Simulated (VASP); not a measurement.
Set up this calculation in VASP 6.6.1, as the native input.

```
Task                   : single point
Functional             : PBE
Potentials or basis    : VASP PAW PBE potentials, release 64 (Hf_pv, Cl)
Cutoff                 : 500 eV
k mesh                 : 4 × 3 × 2
Occupations            : gaussian, width 0.2 eV
Spin                   : no spin polarisation
Dipole correction      : no
Further INCAR settings : ALGO = Normal; EDIFF = 1e-06; NBANDS = 36
```

The structure of Hf2Cl5 lies in POSCAR:

```
Hf2Cl5
1.0
    4.7422632066      0.0000000000      0.0000000000
    0.0000000000      4.9196720257      0.0000000000
    0.0000000000      0.0000000000      8.1540613879
Hf Cl
2 5
Direct
    0.5000000000      0.0000000000      0.5000000000
    0.0000000000      0.0000000000      0.0000000000
    0.0000000000      0.0000000000      0.3168797783
    0.0000000000      0.0000000000      0.6831202217
    0.5000000000      0.5000000000      0.5000000000
    0.5000000000      0.0000000000      0.0000000000
    0.0000000000      0.5000000000      0.0000000000
```

The cell was generated, and may not be a known phase.

The input as run:

INCAR

```
SYSTEM = Hf2Cl5
  ALGO = Normal
  EDIFF = 1E-6
  ENCUT = 500
  GGA = PE
  GGA_COMPAT = .False.
  ISIF = 2
  ISMEAR = 0
  LASPH = .True.
  LCHARG = .True.
  LELF = .True.
  LREAL = .False.
  LVHAR = .True.
  LWAVE = .False.
  NBANDS = 36
  NELM = 120
  PREC = Accurate
  SIGMA = 0.2
```

KPOINTS

```
k-points
0
Gamma
  4 3 2
  0 0 0
```

Potentials or basis: VASP PAW PBE potentials, release 64 (Hf_pv, Cl).

Command:

```console
$ cat potpaw_PBE.64/Hf_pv/POTCAR potpaw_PBE.64/Cl/POTCAR > POTCAR
$ mpirun -np 1 vasp_std > vasp.out
```

It gave:

```yaml
Pressure: -0.4 GPa
Largest_force: 0.014 eV/Å
Band_gap_on_the_k_mesh: zero (an odd number of electrons rules out a gap without spin polarisation)
```

Caveat: the k points lie up to 0.43 Å⁻¹ apart, too coarse for converged energies and pressures of a metal; spin-orbit coupling is left out, which moves the levels of the heavy elements; an odd number of electrons without spin polarisation forces a metal; a magnetic or distorted state may lie lower.

Wall time 110 s on 1 thread of Intel(R) Xeon(R) Processor (Emerald Rapids), on a shared host, peak memory 0.29 GiB.
